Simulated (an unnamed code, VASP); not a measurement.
## Two plane-wave programs on SiC

```
Si C
1.0
     3.08889    0.00000    0.00000
    -1.54444    2.67506    0.00000
     0.00000    0.00000    5.07032
Si C
2 2
Direct
  0.33333 0.66667 0.49959
  0.66667 0.33333 0.99959
  0.33333 0.66667 0.87541
  0.66667 0.33333 0.37541
```

Change from the starting cell: hydrostatic strain +0.4%.

Alike in both runs: task single point; functional HSE06; k mesh 6 × 6 × 4; no spin polarisation.

|  | VASP | unnamed code |
| --- | --- | --- |
| version | VASP 6.6.1 | unnamed code |
| potentials or method | VASP PAW PBE potentials, release 64 (Si, C) | plane waves, PAW |
| plane-wave cutoff (eV) | 520 | 420 |
| occupations | gaussian, width 0.01 eV | fixed |
| valence electrons in the cell | 16 | 16 |

VASP gave:

- gap on the k mesh at the Fermi level (eV): 3.18
- pressure (GPa): -4.5
- traceless stress, the component that is largest in VASP (GPa): -0.25
- rms of the force components (eV/Å): 0.012

Question: What did the unnamed code give for the same quantities?

Answer: gap on the k mesh at the Fermi level (eV): 3.18; pressure (GPa): -4.1; traceless stress, the component that is largest in VASP (GPa): -0.28; rms of the force components (eV/Å): 0.012.

Atom by atom the forces differ by 0.000 eV/Å (rms over components). The unnamed code's warnings: stress exchange threshold loose, stress scf threshold loose.

Cost of the runs:

|  | VASP | unnamed code |
| --- | --- | --- |
| wall time | not given | 16 s |
| run on | 1 core | 4 threads |
| processor | Intel Xeon 8259CL | Intel Xeon Platinum 8488C (Sapphire Rapids) |
| launch command | `mpirun -np 1 vasp_std > vasp.out` | `dft run input.yaml --threads 4 --pin off --max-ram 5529MiB --backend cpu --events-out ev --progress --plain --runs-dir out` |

Each time is that of a single run on a shared host, so it is rough. A run may also have computed things that aren't shown. The unnamed code was a development build.
